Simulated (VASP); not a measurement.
A run of VASP 6.6.1 is set up as follows.

Contents of INCAR:

```
SYSTEM = TaS2
PREC     = Accurate       ! precision mode
ENCUT    = 500            ! plane-wave cutoff, eV
EDIFF    = 1E-6           ! SCF threshold, eV
ISMEAR   = -1             ! smearing method
SIGMA    = 0.02           ! smearing width, eV
LREAL    = .False.        ! projectors in reciprocal space
LASPH    = .True.         ! aspherical terms in the spheres
NELM     = 120            ! most SCF steps
ALGO     = Normal         ! electronic algorithm
ISIF     = 2              ! what is computed and relaxed
LWAVE    = .False.        ! write WAVECAR
LCHARG   = .True.         ! write CHGCAR
GGA      = PE             ! functional
LELF     = .True.         ! ELF
LVHAR    = .True.       
NBANDS   = 18             ! bands
GGA_COMPAT= .False.
```

The input KPOINTS:

```
regular mesh
0
Gamma
  4 4 2
  0 0 0
```

POSCAR

```
TaS2
1.0
    3.3500000000      0.0000000000      0.0000000000
   -1.6750000000      2.9011851027      0.0000000000
    0.0000000000      0.0000000000      5.8600000000
Ta S
1 2
Direct
    0.0000000000      0.0000000000      0.0000000000
    0.6666666667      0.3333333333      0.7500000000
    0.3333333333      0.6666666667      0.2500000000
```

Potentials or basis: VASP PAW PBE potentials, release 64 (Ta_pv, S).

Launch:

```console
$ cat potpaw_PBE.64/Ta_pv/POTCAR potpaw_PBE.64/S/POTCAR > POTCAR
$ mpirun -np 1 vasp_std > vasp.out
```

(1) Estimate the pressure.

(2) What does it give for the largest force?

## Answers

(1) 9.7 GPa.

(2) 1.202 eV/Å.

Caveat: the k points lie up to 0.54 Å⁻¹ apart; this functional lacks dispersion, which binds the layers, so the pressure and a relaxed spacing across them are unreliable; forces of over 1 eV/Å act on the atoms, so gaps and moduli don't describe the material at rest.

Time and hardware: the PBE single point behind this (3 atoms in its input) took 14 s on one MPI rank of AMD EPYC 7R13. The host was shared with other jobs, which can slow a run.
